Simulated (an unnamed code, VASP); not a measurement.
**Two plane-wave programs on Ga3P2**

File INCAR:

```
PREC = Accurate
ENCUT = 520
EDIFF = 1E-7
ISMEAR = 0
SIGMA = 0.1
LREAL = F
LASPH = T
NELM = 100
ALGO = Normal
ISIF = 2
LWAVE = F
LCHARG = F
GGA = PE
NBANDS = 32
```

The input KPOINTS:

```
regular mesh
0
Gamma
  6 6 4
```

The input POSCAR:

```
Ga3P2
1.0
    3.9847638299      0.0000000000      0.0000000000
   -1.9923819149      3.4509067048      0.0000000000
    0.0000000000      0.0000000000      6.1996452480
Ga P
3 2
Direct
    0.0000000000      0.0000000000      0.0000000000
    0.3333333333      0.6666666667      0.6450000000
    0.6666666667      0.3333333333      0.3550000000
    0.3333333333      0.6666666667      0.2450000000
    0.6666666667      0.3333333333      0.7550000000
```

Input for the unnamed code:

```yaml
crystal:
  lattice:
    - [3.9847638299, 0.0, 0.0]
    - [-1.9923819149, 3.4509067048, 0.0]
    - [0.0, 0.0, 6.199645248]
  atoms:
    - { symbol: Ga, position: [0.0, 0.0, 0.0] }
    - { symbol: Ga, position: [0.3333333333, 0.6666666667, 0.645] }
    - { symbol: Ga, position: [0.6666666667, 0.3333333333, 0.355] }
    - { symbol: P, position: [0.3333333333, 0.6666666667, 0.245] }
    - { symbol: P, position: [0.6666666667, 0.3333333333, 0.755] }
basis:
  ecutwfc: 420
kpoints:
  mp_grid: { grid: [6, 6, 4] }
hamiltonian:
  xc: pbe
scf:
  occupations: { method: gaussian, width: 0.1 }
  lower_state_search: "off"
output:
  forces: true
  stress: true
  eigenvalues: true
```

Alike in both runs: task single point; functional PBE; k mesh 6 × 6 × 4; occupations gaussian, width 0.1 eV; no spin polarisation.

|  | VASP | unnamed code |
| --- | --- | --- |
| version | VASP 6.6.1 | unnamed code |
| potentials or method | VASP PAW PBE potentials, release 64 (Ga_d, P) | scalar-relativistic, plane waves, PAW |
| plane-wave cutoff (eV) | 520 | 420 |
| valence electrons in the cell | 49 | 49 |

The unnamed code gave:

- gap on the k mesh at the Fermi level (eV): none
- pressure (GPa): 12.0
- traceless stress, the component that is largest in VASP (GPa): 0.34
- rms of the force components (eV/Å): 0.196

**Question.** Which values does VASP return?

**Answer.** gap on the k mesh at the Fermi level (eV): none; pressure (GPa): 12.1; traceless stress, the component that is largest in VASP (GPa): 0.31; rms of the force components (eV/Å): 0.195.

Atom by atom the forces differ by 0.001 eV/Å (rms over components). A gap of «none» marks a metal or a gap that the smearing closes.

Time and hardware:

- unnamed code: 2.3 s of wall time on 1 thread of an Intel Xeon 6975P-C (Granite Rapids), started by `dft run input.yaml --threads 1 --pin off --max-ram 2560MiB --backend cpu --events-out ev --progress --plain --runs-dir out`.

Each time is that of a single run on a shared host, so it is rough. A run may also have computed things that aren't shown. The unnamed code was a development build. These times show the scale of the cost.
